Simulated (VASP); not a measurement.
# K2PdI4 (P1) in VASP: single point with PBE

Aim: the single point of K2PdI4 with PBE.

Everything below comes from runs of VASP 6.6.1. Logs are shortened: lines on timing, memory, paths and dates and some standing lists are left out, and cuts for length are marked.

## Step 1: The cell of the first run

The typed cell holds 7 atoms: a = 7.853 Å, b = 7.938 Å, c = 4.522 Å, α = 89.47°, β = 88.56°, γ = 88.09°.

## Step 2: Single point, PBE

File INCAR:

```
  PREC = Accurate
  ENCUT = 500
  EDIFF = 1E-6
  ISMEAR = -1
  SIGMA = 0.1
  LREAL = False
  LASPH = True
  NELM = 120
  ALGO = Normal
  ISIF = 2
  LWAVE = False
  LCHARG = False
  GGA = PE
  NBANDS = 37
  GGA_COMPAT = False
```

File KPOINTS:

```
Automatic mesh
0
Gamma
  3 3 4
  0.5 0 0
```

File POSCAR:

```
K2PdI4
1.0
    7.8516090000      0.1311790000      0.0978830000
    0.1311790000      7.9364660000      0.0357920000
    0.0569280000      0.0208160000      4.5211800000
I Pd K
4 1 2
Direct
    0.2505100000      0.2179760000      0.9792500000
    0.7831700000      0.2325780000      0.0243820000
    0.7927530000      0.7624560000      0.0024420000
    0.2426510000      0.7581880000      0.0198190000
    0.0037680000      0.0176190000      0.0167670000
    0.4728310000      0.9703680000      0.5194920000
    0.0199340000      0.4982750000      0.4977050000
```

Potentials or basis: VASP PAW PBE potentials, release 64 (I, Pd, K_sv).

On the command line:

```sh
cat potpaw_PBE.64/I/POTCAR potpaw_PBE.64/Pd/POTCAR potpaw_PBE.64/K_sv/POTCAR > POTCAR
mpirun -np 1 vasp_std > vasp.out
```

OUTCAR:

```text
PREC = Accurate
   ENCUT = 500
   EDIFF = 1E-6
   ISMEAR = -1
   LREAL = False
   LASPH = True
   NELM = 120
   ISIF = 2
   GGA = PE

 ion  position               nearest neighbor table
   1  0.251  0.218  0.979-   5 2.55   6 3.30   6 3.57   7 3.58   7 3.65
   2  0.783  0.233  0.024-   5 2.39   7 3.61   7 3.68
   3  0.793  0.762  0.002-   5 2.66   7 3.52   7 3.53   4 3.54
   4  0.243  0.758  0.020-   5 2.74   6 3.34   6 3.42   7 3.46   3 3.54   7 3.66
   5  0.004  0.018  0.017-   2 2.39   1 2.55   3 2.66   4 2.74
   6  0.473  0.970  0.519-   1 3.30   4 3.34   4 3.42   1 3.57
   7  0.020  0.498  0.498-   4 3.46   3 3.52   3 3.53   1 3.58   2 3.61   1 3.65   4 3.66   2 3.68

  LATTYP: Found a triclinic cell.
 ALAT       =     7.8533147715
 B/A-ratio  =     1.0107363525
 C/A-ratio  =     0.5757551346
 COS(alpha) =     0.0093198370
 COS(beta)  =     0.0251272244
 COS(gamma) =     0.0332800244

  Lattice vectors:

 A1 = (   7.8516090000,   0.1311790000,   0.0978830000)
 A2 = (   0.1311790000,   7.9364660000,   0.0357920000)
 A3 = (   0.0569280000,   0.0208160000,   4.5211800000)

Analysis of symmetry for initial positions (statically):
=====================================================================
 Subroutine PRICEL returns:
 Original cell was already a primitive cell.

 Routine SETGRP: Setting up the symmetry group for a
 triclinic supercell.

 Subroutine GETGRP returns: Found  1 space group operations
 (whereof  1 operations were pure point group operations)
 out of a pool of  2 trial point group operations.

The static configuration has the point symmetry C_1 .

Analysis of symmetry for dynamics (positions and initial velocities):
=====================================================================
 Subroutine PRICEL returns:
 Original cell was already a primitive cell.

 Routine SETGRP: Setting up the symmetry group for a
 triclinic supercell.

 Subroutine GETGRP returns: Found  1 space group operations
 (whereof  1 operations were pure point group operations)
 out of a pool of  2 trial point group operations.

The dynamic configuration has the point symmetry C_1 .

 Subroutine INISYM returns: Found  1 space group operations
 (whereof  1 operations are pure point group operations),
 and found     1 'primitive' translations

----------------------------------------------------------------------------------------

                                     Primitive cell

  volume of cell :     281.6056

  direct lattice vectors                    reciprocal lattice vectors
     7.851609000  0.131179000  0.097883000     0.127417376 -0.002098844 -0.001594700
     0.131179000  7.936466000  0.035792000    -0.002098844  0.126037855 -0.000553864
     0.056928000  0.020816000  4.521180000    -0.002741955 -0.000952341  0.221220106

  length of vectors
     7.853314772  7.937630728  4.521586303     0.127444639  0.126056546  0.221239148

  position of ions in fractional coordinates (direct lattice)
     0.250510000  0.217976000  0.979250000
     0.783170000  0.232578000  0.024382000
     0.792753000  0.762456000  0.002442000
     0.242651000  0.758188000  0.019819000
     0.003768000  0.017619000  0.016767000
     0.472831000  0.970368000  0.519492000
     0.019934000  0.498275000  0.497705000

  ion indices of the primitive-cell ions
   primitive index   ion index
                 1           1
                 2           2
                 3           3
                 4           4
                 5           5
                 6           6
                 7           7

----------------------------------------------------------------------------------------

 KPOINTS: Automatic mesh

Automatic generation of k-mesh.
 Grid dimensions read from file:
 generate k-points for:    3    3    4

 Generating k-lattice:

  Cartesian coordinates                     Fractional coordinates (reciprocal lattice)
     0.042472459 -0.000699615 -0.000531567     0.333333333  0.000000000  0.000000000
    -0.000699615  0.042012618 -0.000184621     0.000000000  0.333333333  0.000000000
    -0.000685489 -0.000238085  0.055305026     0.000000000  0.000000000  0.250000000

  Length of vectors
     0.042481546  0.042018849  0.055309787

  Shift w.r.t. Gamma in fractional coordinates (k-lattice)
     0.500000000  0.000000000  0.000000000

 Subroutine IBZKPT returns following result:
 ===========================================

 Found     19 irreducible k-points:

 Following reciprocal coordinates:
            Coordinates               Weight
  0.166667 -0.000000 -0.000000      2.000000
  0.500000 -0.000000  0.000000      1.000000
  0.166667  0.333333  0.000000      2.000000
  0.500000  0.333333  0.000000      2.000000
 -0.166667  0.333333  0.000000      2.000000
  0.166667 -0.000000  0.250000      2.000000
[... 11 lines left out ...]
  0.500000  0.333333  0.500000      2.000000
 -0.166667  0.333333  0.500000      2.000000
   k-points           NKPTS =     19   k-points in BZ     NKDIM =     19   number of bands    NBANDS=     37
   number of dos      NEDOS =    301   number of ions     NIONS =      7
   total plane-waves  NPLWV = 129600
   dimension x,y,z NGX =    60 NGY =   60 NGZ =   36
   dimension x,y,z NGXF=   120 NGYF=  120 NGZF=   72
   ions per type =               4   1   2
   NGX,Y,Z   is equivalent  to a cutoff of  12.70, 12.57, 13.24 a.u.
   NGXF,Y,Z  is equivalent  to a cutoff of  25.40, 25.13, 26.47 a.u.
 SYSTEM =  unknown system
   PREC   = accura    normal or accurate (medium, high low for compatibility)
   ISTART =      0    job   : 0-new  1-cont  2-samecut
   ICHARG =      2    charge: 1-file 2-atom 10-const
   ISPIN  =      1    spin polarized calculation?
   LNONCOLLINEAR =      F non collinear calculations
   LSORBIT =      F    spin-orbit coupling
   LASPH  =      T    aspherical Exc in radial PAW
   ENCUT  =  500.0 eV  36.75 Ry    6.06 a.u.  14.32 14.47  8.24*2*pi/ulx,y,z
   NELM   =    120;   NELMIN=  2; NELMDL= -5     # of ELM steps
   EDIFF  = 0.1E-05   stopping-criterion for ELM
   LREAL  =      F    real-space projection
   EDIFFG = 0.1E-04   stopping-criterion for IOM
   NSW    =      0    number of steps for IOM
   IBRION =     -1    ionic relax: 0-MD 1-quasi-New 2-CG
   NFREE  =      0    steps in history (QN), initial steepest desc. (CG)
   ISIF   =      2    stress and relaxation
   ISYM   =      2    0-nonsym 1-usesym 2-fastsym
   POTIM  = 0.5000    time-step for ionic-motion
   TEBEG  =    0.0;   TEEND  =   0.0 temperature during run
   PSTRESS=    0.0 pullay stress
   NELECT =      56.0000    total number of electrons
   NUPDOWN=      -1.0000    fix difference up-down
   EMIN   =  10.00;   EMAX   =-10.00  energy-range for DOS
   EFERMI =   0.00;   METHOD = LEGACY
   ISMEAR =    -1;   SIGMA  =   0.10  broadening in eV -4-tet -1-fermi 0-gaus
   EFERMI_NEDOS =   21; number of points for ismear=-14 and -15
   IALGO  =     38    algorithm
   IMIX   =      4    mixing-type and parameters
     AMIX     =   0.40;   BMIX     =  1.00
     AMIX_MAG =   1.60;   BMIX_MAG =  1.00
  volume/ion in A,a.u.               =      40.23       271.48
  Fermi-wavevector in a.u.,A,eV,Ry     =   0.955558  1.805743 12.423360  0.913091
  Thomas-Fermi vector in A             =   2.084407
   LORBIT       =      0    0 simple, 1 ext, 2 COOP (PROOUT), +10 PAW based schemes
   GGA     = PE    functional components
   LHFCALC =     F    Hartree Fock is set to
   AEXX    =    0.0000 exact exchange contribution
   IVDW    =     0    specifies the selected vdW correction
   LEPSILON=     F    determine dielectric tensor
   LRPA    =     F    only Hartree local field effects (RPA)
 non-spin polarized calculation
  energy-cutoff  :      500.00
  volume of cell :      281.61
 maximum number of plane-waves:      7174
 NGX is ok and might be reduce to    60
   NGX = 29   NGY = 29   NGZ = 17

 number of electron      55.9999996 magnetization

 Free energy of the ion-electron system (eV)
  ---------------------------------------------------
  ext. energy  EPLUGINS =         0.00000000
  ---------------------------------------------------
  free energy    TOTEN  =       -19.45127949 eV

  energy without entropy =      -19.44772792  energy(sigma->0) =      -19.44950370

 E-fermi :   1.9983     XC(G=0):  -7.5739

 val. band max:        1.4291669505   @ k =   0.1667   0.3333   0.0000
 cond. band min:       2.4424154664   @ k =   0.5000   0.3333   0.0000
 fundamental gap:      1.0132485159
 Fermi energy:         1.9982805214

 k-point     1 :       0.1667   -0.0000   -0.0000
  band No.  band energies     occupation
      1     -27.8497      2.00000
      2     -27.8488      2.00000
      3     -11.4973      2.00000
      4     -11.4795      2.00000
      5     -11.3852      2.00000
      6     -11.3756      2.00000
[... 29 lines left out ...]
     36       7.6107      0.00000
     37       8.0610      0.00000

 k-point     2 :       0.5000   -0.0000    0.0000
  band No.  band energies     occupation
      1     -27.8497      2.00000
      2     -27.8488      2.00000
      3     -11.4954      2.00000
      4     -11.4629      2.00000
      5     -11.4109      2.00000
      6     -11.3951      2.00000
[... 29 lines left out ...]
     36       7.5714      0.00000
     37       7.6467      0.00000

 k-point     3 :       0.1667    0.3333    0.0000
  band No.  band energies     occupation
      1     -27.8497      2.00000
      2     -27.8488      2.00000
      3     -11.5217      2.00000
      4     -11.4591      2.00000
      5     -11.3982      2.00000
      6     -11.3802      2.00000
[... 29 lines left out ...]
     36       7.5756      0.00000
     37       8.0579      0.00000
[... 561 lines left out ...]
 k-point    18 :       0.5000    0.3333    0.5000
  band No.  band energies     occupation
      1     -27.8471      2.00000
      2     -27.8461      2.00000
      3     -11.5340      2.00000
      4     -11.4695      2.00000
      5     -11.3698      2.00000
      6     -11.3645      2.00000
[... 29 lines left out ...]
     36       8.0337      0.00000
     37       8.2530      0.00000

 k-point    19 :      -0.1667    0.3333    0.5000
  band No.  band energies     occupation
      1     -27.8471      2.00000
      2     -27.8461      2.00000
      3     -11.5611      2.00000
      4     -11.4613      2.00000
      5     -11.3675      2.00000
      6     -11.3625      2.00000
[... 29 lines left out ...]
     36       7.8185      0.00000
     37       8.0546      0.00000

------------------------ aborting loop because EDIFF is reached ----------------------------------------

  FORCE on cell =-STRESS in cart. coord.  units (eV):
  Direction    XX          YY          ZZ          XY          YZ          ZX
  --------------------------------------------------------------------------------------
  -------------------------------------------------------------------------------------
  Total        6.9572573      5.8708705      2.6381022     -1.8027668     -0.0053067     -0.4207315
  in kB       39.5828780     33.4019486     15.0093164    -10.2567284     -0.0301921     -2.3937255
  external PRESSURE =      29.3313810 kB  Pullay stress =       0.0000000 kB

 VOLUME and BASIS-vectors are now :
 -----------------------------------------------------------------------------
  energy-cutoff  :      500.00
  volume of cell :      281.61
      direct lattice vectors                 reciprocal lattice vectors
     7.851609000  0.131179000  0.097883000     0.127417376 -0.002098844 -0.001594700
     0.131179000  7.936466000  0.035792000    -0.002098844  0.126037855 -0.000553864
     0.056928000  0.020816000  4.521180000    -0.002741955 -0.000952341  0.221220106

 POSITION                                       TOTAL-FORCE (eV/Angst)
 -----------------------------------------------------------------------------------
      2.05125      1.78320      4.45969         0.328460      0.932314      0.169342
      6.18104      1.94909      0.19522        -1.912988      1.822765      0.012637
      6.32454      6.15525      0.11593        -0.580429      0.228897      0.046253
      2.00579      6.04958      0.14049         0.051282     -0.023242      0.017027
      0.03285      0.14068      0.07681         1.689532     -2.890752     -0.093598
      3.86935      7.77413      2.42973         0.468392      0.023550     -0.208927
      0.25021      3.96752      2.27000        -0.044250     -0.093533      0.057266
 -----------------------------------------------------------------------------------
    total drift:                                0.000639      0.000180     -0.000009

  FREE ENERGIE OF THE ION-ELECTRON SYSTEM (eV)
  ---------------------------------------------------
  free  energy   TOTEN  =       -19.4512794886 eV

  energy  without entropy=      -19.4477279168  energy(sigma->0) =      -19.44950370
```

Run time: 3.3 min. Hardware: 1 thread of Intel Xeon 8481C, shared host; peak memory 0.44 GiB.

What came out:

| Quantity | Value |
| --- | --- |
| Free energy | -19.4513 eV |
| Pressure | 2.9 GPa |
| Largest force | 3.350 eV/Å |
| Band gap on the k mesh | 1.01 eV (least direct gap 1.02 eV) |

Forces in eV/Å, atoms in the order of the input:
```
I    0.328  0.932  0.169
I   -1.913  1.823  0.013
I   -0.580  0.229  0.046
I    0.051 -0.023  0.017
Pd   1.690 -2.891 -0.094
K    0.468  0.024 -0.209
K   -0.044 -0.094  0.057
```

Caveat: spin-orbit coupling is left out, which moves the levels of the heavy elements; a shifted mesh leaves out Γ, where band edges can lie; forces of over 1 eV/Å act on the atoms, so gaps and moduli don't describe the material at rest.
